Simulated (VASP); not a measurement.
A run of VASP 6.6.1 is set up as follows.

Contents of INCAR:

```
PREC     = Accurate       # precision mode
ENCUT    = 520            # plane-wave cutoff, eV
EDIFF    = 1E-7           # SCF threshold, eV
ISMEAR   = -1             # smearing method
SIGMA    = 0.1            # smearing width, eV
LREAL    = Auto         
LASPH    = True           # aspherical terms in the spheres
NELM     = 80             # most SCF steps
ALGO     = Normal         # electronic algorithm
ISIF     = 2              # what is computed and relaxed
LWAVE    = False          # write WAVECAR
LCHARG   = False          # write CHGCAR
GGA      = PE             # functional
NBANDS   = 70             # bands
```

Contents of KPOINTS:

```
Automatic mesh
0
Gamma
  2 2 2
```

POSCAR

```
Al32H
1.0
    8.1000000000      0.0000000000      0.0000000000
    0.0000000000      8.1000000000      0.0000000000
    0.0000000000      0.0000000000      8.1000000000
Al H
32 1
Direct
    0.5078641975      0.0352962963      0.0115185185
    0.7639506173      0.2781111111     -0.0015185185
    0.7484444444      0.0392592593      0.2616913580
   -0.0322592593      0.0086913580     -0.0363827160
    0.2468765432      0.2609629630     -0.0024938272
    0.4690246914      0.4938518519      0.0010493827
    0.7087777778      0.8118271605      0.0401851852
    0.2352962963      0.0375555556      0.2387283951
    0.4848148148      0.2637901235      0.2380123457
    0.8146543210      0.4869012346      0.2856543210
    0.4930617284     -0.0106790123      0.4809135802
    0.7980617284      0.2374320988      0.5237037037
    0.7265925926     -0.0499382716      0.7327283951
    0.0269012346      0.5187283951      0.0304320988
    0.2317654321      0.7495432099     -0.0380493827
    0.0300000000      0.2371111111      0.2271851852
    0.2552098765      0.5061728395      0.2427037037
    0.4885061728      0.7179876543      0.2324691358
   -0.0149382716     -0.0471111111      0.5268024691
    0.2666913580      0.2205555556      0.5209382716
    0.5489876543      0.4528148148      0.4570123457
    0.7366049383      0.7313580247      0.4817777778
    0.2450493827      0.0057160494      0.7470246914
    0.5513333333      0.2070493827      0.7661851852
    0.6998765432      0.5807901235      0.8015802469
   -0.0088765432      0.7472345679      0.2694444444
    0.0639753086      0.5225185185      0.4983333333
    0.2828765432      0.7627160494      0.4423703704
   -0.0390987654      0.2343209877      0.7775432099
    0.2298765432      0.4721358025      0.7710864198
    0.4723950617      0.7927407407      0.7486419753
   -0.0377777778      0.7314197531      0.7926296296
    0.7709629630      0.9185061728      0.4716172840
```

Potentials or basis: VASP PAW PBE potentials, release 64 (Al, H).

Run with:

```bash
$ cat potpaw_PBE.64/Al/POTCAR potpaw_PBE.64/H/POTCAR > POTCAR
$ mpirun -np 1 vasp_std > vasp.out
```

Problem. Estimate the largest force.

Solution. 2.792 eV/Å.

Problem. What does it give for the pressure?

Solution. 8.6 GPa.

Stress tensor (GPa, compression positive):
```
 8.51  0.03 -1.47
 0.03  8.98 -0.58
-1.47 -0.58  8.17
```

Caveat: the k points lie up to 0.39 Å⁻¹ apart.

Run time: the PBE single point behind this (33 atoms in its input) needed 11 min (wall time) on one MPI rank of Intel Xeon 8259CL. The host was shared, so the time is rough.
